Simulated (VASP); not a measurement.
**Al4N5: single point with PBE+D3(BJ)**

System: Al4N5, a slab with vacuum.

```
Al N
1.0
     6.21788    0.00000    0.00000
     0.00000    4.97781    0.00000
     0.00000    0.00000   22.06124
Al N
8 10
Direct
  0.00000 0.99844 0.18131
  0.50000 0.99844 0.18131
  0.25000 0.49844 0.22199
  0.75000 0.49844 0.22199
  0.25000 0.99271 0.30840
  0.75000 0.99271 0.30840
  0.00000 0.46407 0.33403
  0.50000 0.46407 0.33403
  0.00000 0.61656 0.18131
  0.50000 0.61656 0.18131
  0.25000 0.11656 0.22199
  0.75000 0.11656 0.22199
  0.25000 0.61445 0.30711
  0.75000 0.61445 0.30711
  0.00000 0.11093 0.34274
  0.50000 0.11093 0.34274
  0.12500 0.86093 0.49686
  0.12500 0.86093 0.54672
```

* Program: VASP 6.6.1
* Task: single point
* Functional: PBE
* Dispersion: D3(BJ)
* Potentials or basis: VASP PAW PBE potentials, release 64 (Al, N)
* Cutoff: 520 eV
* k mesh: 5 × 6 × 1
* Occupations: gaussian, width 0.05 eV
* Spin: no spin polarisation
* Dipole correction: yes
* Further INCAR settings: LREAL = Auto; ALGO = Normal; EDIFF = 1e-06; NBANDS = 52

```
Largest force              : 2.738 eV/Å
Band gap on the k mesh     : 1.43 eV (least direct gap 1.45 eV)
Dispersion energy per atom : -0.155 eV
```

Forces on the atoms (eV/Å):
```
Al   0.000 -1.589  2.230
Al   0.000 -1.590  2.226
Al   0.000  0.811 -1.850
Al   0.000  0.809 -1.855
Al  -0.018 -0.027  0.010
Al   0.018 -0.018 -0.006
Al   0.011  0.004  0.011
Al  -0.009  0.011 -0.009
N    0.000  0.685  0.643
N    0.000  0.685  0.644
N    0.002  0.094 -1.002
N   -0.002  0.094 -1.003
N    0.006  0.026 -0.010
N   -0.006  0.030  0.000
N   -0.014  0.020 -0.017
N    0.004 -0.003  0.023
N    0.015 -0.085 -2.156
N   -0.006  0.045  2.122
```

Levels at points of the mesh, in eV from the valence-band top:
```tsv
k point	band 34	band 35	band 36	band 37	band 38	band 39	band 40	band 41
(0.00, 0.00, 0.00)	-0.69	-0.25	-0.06	-0.01	1.43	2.98	3.06	3.17
(0.00, 0.50, 0.00)	-0.47	-0.39	-0.25	0.00	1.92	2.86	3.08	3.18
```

Wall time 22 min on 1 thread of Intel(R) Xeon(R) Platinum 8375C CPU @ 2.90GHz (Ice Lake), with other jobs on the host, peak memory 0.83 GiB.

Caveat: the standard files for N, O and F lose accuracy on very short bonds.
